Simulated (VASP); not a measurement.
# BaTiO3 (Amm2) in VASP: single point with PBEsol

Aim: the single point of BaTiO3 with PBEsol.

Program: VASP 6.6.1. These are calculated values, not measurements. Logs are shortened: lines on timing, memory, paths and dates and some standing lists are left out, and cuts for length are marked.

### 1 The cell of the first run

It takes space group Amm2 (No. 38, orthorhombic). The conventional cell has a = 3.950 Å, b = 5.657 Å, c = 5.677 Å, α = 90.00°, β = 90.00°, γ = 90.00°. Within 3.6 Å of Ba (site symmetry mm2) lie 12 O at 2.75 to 2.93 Å and 8 Ti at 3.40 to 3.52 Å. Ti (site symmetry mm2) has 6 O at 1.87 to 2.15 Å within 2.5 Å. Within 2.5 Å of O (site symmetry m) lie 2 Ti at 1.87 to 2.15 Å. O (site symmetry mm2) has 2 Ti at 1.98 Å within 2.6 Å.

### 2 Single point, PBEsol

File INCAR:

```
PREC = Accurate
ENCUT = 1340
EDIFF = 1E-6
ISMEAR = 0
SIGMA = 0.02
LREAL = False
LASPH = True
NELM = 120
ALGO = Normal
ISIF = 2
LWAVE = False
LCHARG = False
GGA = PS
NBANDS = 28
GGA_COMPAT = False
```

File KPOINTS:

```
regular mesh
0
Gamma
  6 6 6
```

File POSCAR:

```
BaTiO3
1.0
    3.9499157002      0.0000000000      0.0000000000
    0.0000000000      2.8284515051      2.8386565182
    0.0000000000     -2.8284515051      2.8386565182
Ba Ti O
1 1 3
Direct
    0.0000000000      0.0036318847      0.0036318847
    0.5000000000      0.5164790836      0.5164790836
    0.5000000000      0.9814797485      0.4903218600
    0.5000000000      0.4903218600      0.9814797485
    0.0000000000      0.4879874233      0.4879874233
```

Potentials or basis: VASP PAW PBE potentials, release 64 (Ba_sv, Ti_sv, O_h).

Run with:

```console
$ cat potpaw_PBE.64/Ba_sv/POTCAR potpaw_PBE.64/Ti_sv/POTCAR potpaw_PBE.64/O_h/POTCAR > POTCAR
$ mpirun -np 1 vasp_std > vasp.out
```

OUTCAR:

```text
PREC = Accurate
   ENCUT = 1340
   EDIFF = 1E-6
   ISMEAR = 0
   LREAL = False
   LASPH = True
   NELM = 120
   ISIF = 2
   GGA = PS

 ion  position               nearest neighbor table
   1  0.000  0.004  0.004-   5 2.75   4 2.78   3 2.78   3 2.78   4 2.78   5 2.83   5 2.83   4 2.85
                             3 2.85   3 2.85   4 2.85   5 2.93   2 3.40   2 3.40   2 3.45   2 3.45
   2  0.500  0.516  0.516-   3 1.87   4 1.87   5 1.98   5 1.98   3 2.15   4 2.15   1 3.40   1 3.40
                             1 3.45   1 3.45   1 3.45   1 3.45   1 3.52   1 3.52
   3  0.500  0.981  0.490-   2 1.87   2 2.15   1 2.78   1 2.78   1 2.85   1 2.85
   4  0.500  0.490  0.981-   2 1.87   2 2.15   1 2.78   1 2.78   1 2.85   1 2.85
   5  0.000  0.488  0.488-   2 1.98   2 1.98   1 2.75   1 2.83   1 2.83   1 2.93

  LATTYP: Found a base centered orthorhombic cell.
 ALAT       =     5.6569030102
 B/A-ratio  =     1.0036079859
 C/A-ratio  =     0.6982470255

  Lattice vectors:

 A1 = (   0.0000000000,   2.8284515051,  -2.8386565182)
 A2 = (   0.0000000000,   2.8284515051,   2.8386565182)
 A3 = (   3.9499157002,   0.0000000000,   0.0000000000)

Analysis of symmetry for initial positions (statically):
=====================================================================
 Subroutine PRICEL returns:
 Original cell was already a primitive cell.

 Routine SETGRP: Setting up the symmetry group for a
 base centered orthorhombic supercell.

 Subroutine GETGRP returns: Found  4 space group operations
 (whereof  4 operations were pure point group operations)
 out of a pool of  8 trial point group operations.

The static configuration has the point symmetry C_2v.

Analysis of symmetry for dynamics (positions and initial velocities):
=====================================================================
 Subroutine PRICEL returns:
 Original cell was already a primitive cell.

 Routine SETGRP: Setting up the symmetry group for a
 base centered orthorhombic supercell.

 Subroutine GETGRP returns: Found  4 space group operations
 (whereof  4 operations were pure point group operations)
 out of a pool of  8 trial point group operations.

The dynamic configuration has the point symmetry C_2v.

 Subroutine INISYM returns: Found  4 space group operations
 (whereof  4 operations are pure point group operations),
 and found     1 'primitive' translations

----------------------------------------------------------------------------------------
[... 100 lines left out ...]
   LREAL  =      F    real-space projection
   EDIFFG = 0.1E-04   stopping-criterion for IOM
   NSW    =      0    number of steps for IOM
   IBRION =     -1    ionic relax: 0-MD 1-quasi-New 2-CG
   NFREE  =      0    steps in history (QN), initial steepest desc. (CG)
   ISIF   =      2    stress and relaxation
   ISYM   =      2    0-nonsym 1-usesym 2-fastsym
   POTIM  = 0.5000    time-step for ionic-motion
   TEBEG  =    0.0;   TEEND  =   0.0 temperature during run
   PSTRESS=    0.0 pullay stress
   NELECT =      40.0000    total number of electrons
   NUPDOWN=      -1.0000    fix difference up-down
   EMIN   =  10.00;   EMAX   =-10.00  energy-range for DOS
   EFERMI =   0.00;   METHOD = LEGACY
   ISMEAR =     0;   SIGMA  =   0.02  broadening in eV -4-tet -1-fermi 0-gaus
   EFERMI_NEDOS =   21; number of points for ismear=-14 and -15
   IALGO  =     38    algorithm
   IMIX   =      4    mixing-type and parameters
     AMIX     =   0.40;   BMIX     =  1.00
     AMIX_MAG =   1.60;   BMIX_MAG =  1.00
  volume/ion in A,a.u.               =      12.69        85.61
  Fermi-wavevector in a.u.,A,eV,Ry     =   1.403896  2.652979 26.816060  1.970925
  Thomas-Fermi vector in A             =   2.526512
   LORBIT       =      0    0 simple, 1 ext, 2 COOP (PROOUT), +10 PAW based schemes
   GGA     = PS    functional components
   LHFCALC =     F    Hartree Fock is set to
   AEXX    =    0.0000 exact exchange contribution
   IVDW    =     0    specifies the selected vdW correction
   LEPSILON=     F    determine dielectric tensor
   LRPA    =     F    only Hartree local field effects (RPA)
 non-spin polarized calculation
 Gauss-broadening in eV      SIGMA  =   0.02
  energy-cutoff  :     1340.00
  volume of cell :       63.43
 maximum number of plane-waves:      7096
 NGX is ok and might be reduce to    48

 number of electron      40.0000002 magnetization

 Free energy of the ion-electron system (eV)
  ---------------------------------------------------
  ext. energy  EPLUGINS =         0.00000000
  ---------------------------------------------------
  free energy    TOTEN  =       -42.02753294 eV

  energy without entropy =      -42.02753294  energy(sigma->0) =      -42.02753294

 E-fermi :   4.3531     XC(G=0): -11.5659

 val. band max:        4.1300216765   @ k =   0.5000   0.5000   0.5000
 cond. band min:       6.2226181711   @ k =   0.0000   0.0000   0.0000
 fundamental gap:      2.0925964946
 Fermi energy:         4.3531250693

 k-point     1 :       0.0000    0.0000    0.0000
  band No.  band energies     occupation
      1     -51.9662      2.00000
      2     -28.3484      2.00000
      3     -28.3432      2.00000
      4     -28.3008      2.00000
      5     -20.6287      2.00000
      6     -12.6972      2.00000
[... 733 lines left out ...]
     27      12.3211      0.00000
     28      12.7404      0.00000

 [... further k-points ...]

------------------------ aborting loop because EDIFF is reached ----------------------------------------

  FORCE on cell =-STRESS in cart. coord.  units (eV):
  Direction    XX          YY          ZZ          XY          YZ          ZX
  --------------------------------------------------------------------------------------
  -------------------------------------------------------------------------------------
  Total        0.6819830      0.6816718      0.6678730      0.0000000      0.0000000      0.0000000
  in kB       17.2268037     17.2189428     16.8703883      0.0000000      0.0000000      0.0000000
  external PRESSURE =      17.1053783 kB  Pullay stress =       0.0000000 kB

 VOLUME and BASIS-vectors are now :
 -----------------------------------------------------------------------------
  energy-cutoff  :     1340.00
  volume of cell :       63.43
      direct lattice vectors                 reciprocal lattice vectors
     3.949915700  0.000000000  0.000000000     0.253169960  0.000000000  0.000000000
     0.000000000  2.828451505  2.838656518     0.000000000  0.176775172  0.176139662
     0.000000000 -2.828451505  2.838656518     0.000000000 -0.176775172  0.176139662

 POSITION                                       TOTAL-FORCE (eV/Angst)
 -----------------------------------------------------------------------------------
      0.00000      0.00000      0.02062         0.000000      0.000000     -0.038989
      1.97496      0.00000      2.93221         0.000000      0.000000     -0.022930
      1.97496      1.38922      4.17794         0.000000      0.000839      0.020617
      1.97496     -1.38922      4.17794         0.000000     -0.000839      0.020617
      0.00000      0.00000      2.77046         0.000000      0.000000      0.020686
 -----------------------------------------------------------------------------------
    total drift:                                0.000000      0.000000     -0.000746

  FREE ENERGIE OF THE ION-ELECTRON SYSTEM (eV)
  ---------------------------------------------------
  free  energy   TOTEN  =       -42.0275329424 eV

  energy  without entropy=      -42.0275329424  energy(sigma->0) =      -42.02753294
```

OSZICAR:

```text
N       E                     dE             d eps       ncg     rms          rms(c)
DAV:   1     0.668854425102E+03    0.66885E+03   -0.35876E+04  2912   0.313E+03
DAV:   2     0.740380066316E+02   -0.59482E+03   -0.56941E+03  2980   0.646E+02
DAV:   3    -0.435910076986E+02   -0.11763E+03   -0.11162E+03  4428   0.213E+02
DAV:   4    -0.516228895457E+02   -0.80319E+01   -0.79991E+01  3900   0.536E+01
DAV:   5    -0.519656150408E+02   -0.34273E+00   -0.34247E+00  4540   0.105E+01    0.239E+01
DAV:   6    -0.421535821616E+02    0.98120E+01   -0.49902E+01  4432   0.669E+01    0.996E+00
DAV:   7    -0.421868217719E+02   -0.33240E-01   -0.98519E+00  4068   0.224E+01    0.733E+00
DAV:   8    -0.420202656002E+02    0.16656E+00   -0.79444E-01  3628   0.821E+00    0.331E+00
DAV:   9    -0.420460931621E+02   -0.25828E-01   -0.27441E-01  4256   0.418E+00    0.131E+00
DAV:  10    -0.420293242466E+02    0.16769E-01   -0.95601E-02  3476   0.327E+00    0.542E-01
DAV:  11    -0.420276612502E+02    0.16630E-02   -0.10156E-02  4232   0.672E-01    0.109E-01
DAV:  12    -0.420276061702E+02    0.55080E-04   -0.66048E-04  3600   0.203E-01    0.767E-02
DAV:  13    -0.420275353242E+02    0.70846E-04   -0.40111E-04  3572   0.217E-01    0.265E-02
DAV:  14    -0.420275365544E+02   -0.12302E-05   -0.95696E-05  4096   0.710E-02    0.155E-02
DAV:  15    -0.420275334573E+02    0.30971E-05   -0.27139E-05  4096   0.489E-02    0.911E-03
DAV:  16    -0.420275329424E+02    0.51489E-06   -0.24364E-06  2488   0.159E-02
   1 F= -.42027533E+02 E0= -.42027533E+02  d E =-.473530E-58
```

stdout:

```text
POSCAR found type information on POSCAR BaTiO
 POSCAR found :  3 types and       5 ions
 scaLAPACK will be used
 -----------------------------------------------------------------------------
|                                                                             |
|                                                                             |
|     You enforced a specific xc type in the INCAR file but a different       |
|     I HOPE YOU KNOW WHAT YOU ARE DOING!                                     |
|                                                                             |
 -----------------------------------------------------------------------------

 LDA part: xc-table for (Slater+PW92), standard interpolation
 POSCAR, INCAR and KPOINTS ok, starting setup
 FFT: planning ... GRIDC
 FFT: planning ... GRID_SOFT
 FFT: planning ... GRID
 WAVECAR not read
 entering main loop
```

Wall time 6.1 min (1 thread of Intel Xeon Platinum 8259CL at 2.50GHz (Skylake/Cascade Lake), shared host); peak memory 0.59 GiB.

What came out:

| Quantity | Value |
| --- | --- |
| Free energy | -42.0275 eV |
| Pressure | 1.7 GPa |
| Largest force | 0.039 eV/Å |
| Band gap on the k mesh | 2.09 eV (least direct gap 2.44 eV) |

Forces in eV/Å, atoms in the order of the input:
```
Ba   0.000  0.000 -0.039
Ti   0.000  0.000 -0.023
O    0.000  0.001  0.021
O    0.000 -0.001  0.021
O    0.000  0.000  0.021
```

Caveat: the PAW data sets were made with another functional, which shifts forces and pressure a little; spin-orbit coupling is left out, which moves the levels of the heavy elements.
